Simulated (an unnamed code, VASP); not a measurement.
# One calculation of Co, two programs

The input INCAR:

```
SYSTEM = Co
  PREC = Accurate
  ENCUT = 520
  EDIFF = 1E-6
  ISMEAR = -1
  SIGMA = 0.05
  LREAL = .False.
  LASPH = .True.
  NELM = 150
  ALGO = Normal
  ISIF = 2
  LWAVE = .False.
  LCHARG = .False.
  ISPIN = 2
  MAGMOM = 2 2 2 2
  LORBIT = 11
  LMAXMIX = 4
  GGA = PS
  IVDW = 12
  NBANDS = 30
```

File KPOINTS:

```
regular mesh
0
Gamma
  12 12 4
  0 0 0
```

File POSCAR:

```
Co
1.0
    2.4705617809      0.0000000000      0.0000000000
   -1.2352808905      2.1395692639      0.0000000000
    0.0000000000      0.0000000000      8.0882338000
Co
4
Direct
    0.6666666667      0.3333333333      0.7500000000
    0.0000000000      0.0000000000      0.5000000000
    0.3333333333      0.6666666667      0.2500000000
    0.0000000000      0.0000000000      0.0000000000
```

input.yaml

```yaml
crystal:
  lattice:
    - [2.4705617809, 0.0, 0.0]
    - [-1.2352808905, 2.1395692639, 0.0]
    - [0.0, 0.0, 8.0882338]
  atoms:
    - { symbol: Co, position: [0.6666666667, 0.3333333333, 0.75], spin: 2.0 }
    - { symbol: Co, position: [0.0, 0.0, 0.5], spin: 2.0 }
    - { symbol: Co, position: [0.3333333333, 0.6666666667, 0.25], spin: 2.0 }
    - { symbol: Co, position: [0.0, 0.0, 0.0], spin: 2.0 }
hamiltonian:
  xc: pbesol
  pseudopotentials: { kind: paw }
  dispersion: d3bj
magnetization:
  spin_polarized: true
kpoints:
  mp_grid: { grid: [12, 12, 4] }
scf:
  occupations: { method: fermi_dirac, width: 0.05 }
output:
  forces: true
  stress: true
  eigenvalues: true
```

Alike in both runs: task single point; functional PBEsol; dispersion D3(BJ); k mesh 12 × 12 × 4; occupations fermi-dirac, width 0.05 eV; collinear spin.

|  | VASP | unnamed code |
| --- | --- | --- |
| version | VASP 6.6.1 | unnamed code |
| potentials or method | VASP PAW PBE potentials, release 64 (Co) | unnamed-code PAW |
| plane-wave cutoff (eV) | 520 | 420 |
| valence electrons in the cell | 36 | 68 |

The unnamed code gave:

```
gap on the k mesh at the Fermi level (eV)                     : none
pressure (GPa)                                                : -11.6
traceless stress, the component that is largest in VASP (GPa) : -2.66
net moment per atom (μB)                                      : 1.65
size of the moment on the site where the two differ most (μB) : 1.72
```

Estimate VASP's values.

gap on the k mesh at the Fermi level (eV): none; pressure (GPa): -12.4; traceless stress, the component that is largest in VASP (GPa): -2.59; net moment per atom (μB): 1.64; size of the moment on the site where the two differ most (μB): 1.66.

VASP's potentials were made for PBE, not for PBEsol. Site moments also hang on the region over which each program counts them. A gap of «none» marks a metal or a gap that the smearing closes. VASP's potentials hold 36 valence electrons a cell and the unnamed code's 68, so a difference there can come from the potentials and not from the codes.

Cost of the runs:

|  | VASP | unnamed code |
| --- | --- | --- |
| wall time | not given | 19 s |
| run on | 1 core | 2 threads |
| processor | Intel Xeon 6975P-C (Granite Rapids) | Arm Neoverse N1 |
| launch command | `mpirun -np 1 vasp_std > vasp.out` | `dft run input.yaml --threads 2 --pin off --max-ram 5120MiB --backend cpu --events-out ev --progress --plain --runs-dir out` |

Each time is that of a single run on a host shared with other jobs, which can slow it. A run may also have computed things that aren't shown. The unnamed code was a development build.
